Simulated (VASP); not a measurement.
# B3N2Cl (P4/mmm) in VASP: a series of runs, part 3 of 3

VASP 6.6.1. Earlier steps stand in the parts before.

## 5. Single point, PBE, collinear spin, ferromagnetic start

Input file INCAR:

```
  PREC = Accurate
  ENCUT = 520
  EDIFF = 1E-7
  ISMEAR = 0
  SIGMA = 0.1
  LREAL = F
  LASPH = T
  NELM = 150
  ALGO = Normal
  ISIF = 2
  LWAVE = F
  LCHARG = T
  ISPIN = 2
  MAGMOM = 0 0 0 1 1 0
  LORBIT = 11
  GGA = PE
  LELF = T
  LVHAR = T
  NBANDS = 26
```

Input file KPOINTS:

```
regular mesh
0
Gamma
  6 6 2
```

Input file POSCAR:

```
B3N2Cl
1.0
    2.8342811000      0.0000000000      0.0000000000
    0.0000000000      2.8342811000      0.0000000000
    0.0000000000      0.0000000000      8.4736735300
B N Cl
3 2 1
Direct
    0.5000000000      0.5000000000      0.1837450000
    0.5000000000      0.5000000000      0.5000000000
    0.5000000000      0.5000000000      0.8162550000
    0.0000000000      0.0000000000      0.3342649900
    0.0000000000      0.0000000000      0.6657350100
    0.0000000000      0.0000000000      0.0000000000
```

Potentials or basis: VASP PAW PBE potentials, release 64 (B, N, Cl).

On the command line:

```console
$ cat potpaw_PBE.64/B/POTCAR potpaw_PBE.64/N/POTCAR potpaw_PBE.64/Cl/POTCAR > POTCAR
$ mpirun -np 1 vasp_std > vasp.out
```

OUTCAR:

```text
PREC = Accurate
   ENCUT = 520
   EDIFF = 1E-7
   ISMEAR = 0
   LREAL = F
   LASPH = T
   NELM = 150
   ISIF = 2
   ISPIN = 2
   LORBIT = 11
   GGA = PE

 ion  position               nearest neighbor table
   1  0.500  0.500  0.184-
   2  0.500  0.500  0.500-
   3  0.500  0.500  0.816-
   4  0.000  0.000  0.334-
   5  0.000  0.000  0.666-
   6  0.000  0.000  0.000-

  LATTYP: Found a simple tetragonal cell.
 ALAT       =     2.8342811000
 C/A-ratio  =     2.9897082297

  Lattice vectors:

 A1 = (   2.8342811000,   0.0000000000,   0.0000000000)
 A2 = (   0.0000000000,   2.8342811000,   0.0000000000)
 A3 = (   0.0000000000,   0.0000000000,   8.4736735300)

Analysis of symmetry for initial positions (statically):
=====================================================================
 Subroutine PRICEL returns:
 Original cell was already a primitive cell.

 Routine SETGRP: Setting up the symmetry group for a
 simple tetragonal supercell.

 Subroutine GETGRP returns: Found 16 space group operations
 (whereof 16 operations were pure point group operations)
 out of a pool of 16 trial point group operations.

The static configuration has the point symmetry D_4h.

Analysis of symmetry for dynamics (positions and initial velocities):
=====================================================================
 Subroutine PRICEL returns:
 Original cell was already a primitive cell.

 Routine SETGRP: Setting up the symmetry group for a
 simple tetragonal supercell.

 Subroutine GETGRP returns: Found 16 space group operations
 (whereof 16 operations were pure point group operations)
 out of a pool of 16 trial point group operations.

The dynamic configuration has the point symmetry D_4h.

Analysis of structural, dynamic, and magnetic symmetry:
=====================================================================
 Subroutine PRICEL returns:
[... 166 lines left out ...]
 Fermi energy:         4.0519434318

 spin component 1

 k-point     1 :       0.0000    0.0000    0.0000
  band No.  band energies     occupation
      1     -13.8781      1.00000
      2     -10.6980      1.00000
      3     -10.2016      1.00000
      4      -4.1926      1.00000
      5      -2.7250      1.00000
      6       0.8365      1.00000
[... 549 lines left out ...]
     24       8.9615      0.00000
     25      17.0387      0.00000
 Fermi energy:         4.0519434318

 spin component 2

 k-point     1 :       0.0000    0.0000    0.0000
  band No.  band energies     occupation
      1     -13.8641      1.00000
      2     -10.4241      1.00000
      3      -9.9166      1.00000
      4      -4.1361      1.00000
      5      -2.6077      1.00000
      6       0.9400      1.00000
[... 549 lines left out ...]
     24       8.9872      0.00000
     25      17.1013      0.00000
 [bands above 25 left out]

------------------------ aborting loop because EDIFF is reached ----------------------------------------

  FORCE on cell =-STRESS in cart. coord.  units (eV):
  Direction    XX          YY          ZZ          XY          YZ          ZX
  --------------------------------------------------------------------------------------
  -------------------------------------------------------------------------------------
  Total       -8.9966693     -8.9966693     -7.3274556      0.0000000      0.0000000     -0.0000000
  in kB     -211.7555353   -211.7555353   -172.4670787      0.0000000      0.0000000     -0.0000000
  external PRESSURE =    -198.6593831 kB  Pullay stress =       0.0000000 kB

 VOLUME and BASIS-vectors are now :
 -----------------------------------------------------------------------------
  energy-cutoff  :      520.00
  volume of cell :       68.07
      direct lattice vectors                 reciprocal lattice vectors
     2.834281100  0.000000000  0.000000000     0.352823155  0.000000000  0.000000000
     0.000000000  2.834281100  0.000000000     0.000000000  0.352823155  0.000000000
     0.000000000  0.000000000  8.473673530     0.000000000  0.000000000  0.118012571

 POSITION                                       TOTAL-FORCE (eV/Angst)
 -----------------------------------------------------------------------------------
      1.41714      1.41714      1.55700         0.000000     -0.000000      2.332638
      1.41714      1.41714      4.23684         0.000000      0.000000     -0.000000
      1.41714      1.41714      6.91668        -0.000000     -0.000000     -2.332638
      0.00000      0.00000      2.83245        -0.000000      0.000000     -0.240438
      0.00000      0.00000      5.64122         0.000000      0.000000      0.240438
      0.00000      0.00000      0.00000         0.000000      0.000000     -0.000000
 -----------------------------------------------------------------------------------
    total drift:                                0.000000      0.000000      0.000000

  FREE ENERGIE OF THE ION-ELECTRON SYSTEM (eV)
  ---------------------------------------------------
  free  energy   TOTEN  =       -21.1809082365 eV

  energy  without entropy=      -21.1619982453  energy(sigma->0) =      -21.17145324

 total charge

# of ion       s       p       d       tot
------------------------------------------
    1        0.822   0.471   0.000   1.292
    2        0.783   0.446   0.000   1.229
    3        0.822   0.471   0.000   1.292
    4        1.360   1.974   0.000   3.334
    5        1.360   1.974   0.000   3.334
    6        1.644   3.353   0.000   4.997
--------------------------------------------------
tot          6.791   8.688   0.000  15.480

 magnetization (x)

# of ion       s       p       d       tot
------------------------------------------
    1       -0.001  -0.007   0.000  -0.008
    2        0.029  -0.005   0.000   0.024
    3       -0.001  -0.007   0.000  -0.008
    4        0.004   0.177   0.000   0.181
    5        0.004   0.177   0.000   0.181
    6       -0.000   0.011   0.000   0.010
--------------------------------------------------
tot          0.033   0.347   0.000   0.379
```

OSZICAR:

```text
N       E                     dE             d eps       ncg     rms          rms(c)
DAV:   1     0.742346641026E+02    0.74235E+02   -0.11971E+04  2080   0.894E+02
DAV:   2    -0.172441607465E+02   -0.91479E+02   -0.83169E+02  2808   0.174E+02
DAV:   3    -0.224521705659E+02   -0.52080E+01   -0.50851E+01  2284   0.371E+01
[... 11 lines left out ...]
DAV:  15    -0.211807818804E+02   -0.32467E-04   -0.36045E-05  2474   0.309E-02    0.223E-02
DAV:  16    -0.211808263791E+02   -0.44499E-04   -0.89770E-05  2348   0.488E-02    0.196E-02
DAV:  17    -0.211809078541E+02   -0.81475E-04   -0.59531E-04  2446   0.999E-02    0.207E-02
DAV:  18    -0.211809081801E+02   -0.32599E-06   -0.55926E-05  2170   0.435E-02    0.238E-02
DAV:  19    -0.211809082365E+02   -0.56379E-07   -0.33614E-07  2172   0.377E-03
   1 F= -.21180908E+02 E0= -.21171453E+02  d E =-.189100E-01  mag=     0.5083
```

stdout:

```text
POSCAR found type information on POSCAR B N Cl
 POSCAR found :  3 types and       6 ions
 scaLAPACK will be used
 LDA part: xc-table for (Slater+PW92), standard interpolation
 POSCAR, INCAR and KPOINTS ok, starting setup
 FFT: planning ... GRIDC
 FFT: planning ... GRID_SOFT
 FFT: planning ... GRID
 WAVECAR not read
 entering main loop
```

Run time: 97 s. Hardware: 1 thread of Intel Xeon 6975P-C (Granite Rapids), shared host; peak memory 0.23 GiB.

Results:

* Free energy: -21.1809 eV
* Pressure: -19.9 GPa
* Largest force: 2.333 eV/Å
* Net moment: 0.51 μB per cell
* Site moments: B -0.01, +0.02 (each value once); N +0.18; Cl +0.01 μB
* Valence electrons inside the program's atomic spheres: B 1.29, 1.23 (each value once); N 3.33; Cl 5.00

Forces in eV/Å, atoms in the order of the input:
```
B    0.000  0.000  2.333
B    0.000  0.000  0.000
B    0.000  0.000 -2.333
N    0.000  0.000 -0.240
N    0.000  0.000  0.240
Cl   0.000  0.000  0.000
```

Caveat: the k points lie up to 0.37 Å⁻¹ apart; a moment this small can come from the mesh or the smearing; forces of over 1 eV/Å act on the atoms, so gaps and moduli don't describe the material at rest.

## 6. Single point, PBE

This run uses another cell than the first one, of 11.97 Å³/atom.

Input file INCAR:

```
ALGO     = Normal         # electronic algorithm
EDIFF    = 1E-6           # SCF threshold, eV
ENCUT    = 520            # plane-wave cutoff, eV
GGA      = PE             # functional
ISIF     = 2              # what is computed and relaxed
ISMEAR   = 0              # smearing method
LASPH    = True           # aspherical terms in the spheres
LCHARG   = False          # write CHGCAR
LREAL    = False          # projectors in reciprocal space
LWAVE    = False          # write WAVECAR
NBANDS   = 22             # bands
NELM     = 80             # most SCF steps
PREC     = Accurate       # precision mode
SIGMA    = 0.1            # smearing width, eV
```

Input file KPOINTS:

```
k-points
0
Gamma
  16 16 4
```

Input file POSCAR:

```
B3N2Cl
1.0
    2.3949263160      0.0000000000      0.0000000000
    0.0000000000      2.3949263160      0.0000000000
    0.0000000000      0.0000000000     12.5175240239
B N Cl
3 2 1
Direct
    0.5000000000      0.5000000000      0.3600498950
    0.5000000000      0.5000000000      0.5000000000
    0.5000000000      0.5000000000      0.6399501050
    0.0000000000      0.0000000000      0.3425109793
    0.0000000000      0.0000000000      0.6574890207
    0.0000000000      0.0000000000      0.0000000000
```

Potentials or basis: VASP PAW PBE potentials, release 64 (B, N, Cl).

On the command line:

```console
$ cat potpaw_PBE.64/B/POTCAR potpaw_PBE.64/N/POTCAR potpaw_PBE.64/Cl/POTCAR > POTCAR
$ mpirun -np 1 vasp_std > vasp.out
```

Run time: 4.2 min. Hardware: 1 thread of Intel Xeon 6975P-C (Granite Rapids), shared host; peak memory 0.31 GiB.

Results (log left out):

| Property | Result |
| --- | --- |
| Free energy | -32.2888 eV |
| Pressure | -0.1 GPa |
| Largest force | 0.006 eV/Å |
| Band gap on the k mesh | zero (bands 13 and 14 overlap by 2.60 eV) |

Forces in eV/Å, atoms in the order of the input:
```
B    0.000  0.000 -0.006
B    0.000  0.000  0.000
B    0.000  0.000  0.006
N    0.000  0.000  0.003
N    0.000  0.000 -0.003
Cl   0.000  0.000  0.000
```

Levels at points of the mesh, in eV from the Fermi level:
```tsv
k point	band 11	band 12	band 13	band 14	band 15	band 16
(0.00, 0.00, 0.00)	-2.10	0.97	1.26	1.26	4.74	6.50
(0.50, 0.00, 0.00)	-2.19	0.61	0.62	0.62	2.74	6.14
(0.50, 0.50, 0.00)	-3.05	-1.03	-0.57	-0.24	-0.24	-0.23
(0.00, 0.00, 0.50)	-2.06	0.90	1.26	1.26	4.91	6.10
(0.50, 0.00, 0.50)	-2.20	0.61	0.62	0.62	2.74	5.93
(0.50, 0.50, 0.50)	-3.05	-1.03	-0.57	-0.24	-0.24	-0.23
```

Caveat: this functional lacks dispersion, which binds layers or chains, so the pressure and a relaxed spacing across them are unreliable.

## 7. Summary

| task | spin | cell | k mesh | cutoff (eV) | gap on the mesh (eV) | pressure (GPa) | largest force (eV/Å) |
| --- | --- | --- | --- | --- | --- | --- | --- |
| single point | off | a = 2.834, b = 2.834, c = 8.474 Å, 6 atoms, atomic positions A | 6 × 6 × 2 | 520 | none | -19.9 | 2.32 |
| single point | off | a = 2.407, b = 2.407, c = 11.536 Å, 6 atoms, atomic positions B | 6 × 6 × 2 | 520 | none | 0.0 | 0.01 |
| relaxation of cell and atoms | off | relaxed from a = 2.834, b = 2.834, c = 8.474 Å, 6 atoms, atomic positions A | 6 × 6 × 2 | 600 | none | -0.1 | 0.02 |
| single point | collinear, ferromagnetic start | a = 2.834, b = 2.834, c = 8.474 Å, 6 atoms, atomic positions A | 6 × 6 × 2 | 520 | none | -19.9 | 2.33 |
| single point | off | a = 2.395, b = 2.395, c = 12.518 Å, 6 atoms, atomic positions C | 16 × 16 × 4 | 520 | none | -0.1 | 0.01 |

Alike in all rows: level PBE; potentials or basis VASP PAW PBE potentials, release 64 (B, N, Cl); smearing gaussian 0.1 eV.

Caveats: some runs use coarse meshes; this functional lacks dispersion, which binds layers or chains, so the pressure and a relaxed spacing across them are unreliable (at least some runs); forces of over 1 eV/Å act on the atoms, so gaps and moduli don't describe the material at rest (at least some runs); a cell axis changed by over 15 % at a fixed basis, so the end point is rough (at least some runs); a moment this small can come from the mesh or the smearing (at least some runs).

Absolute energies hang on the potentials; compare differences alone.
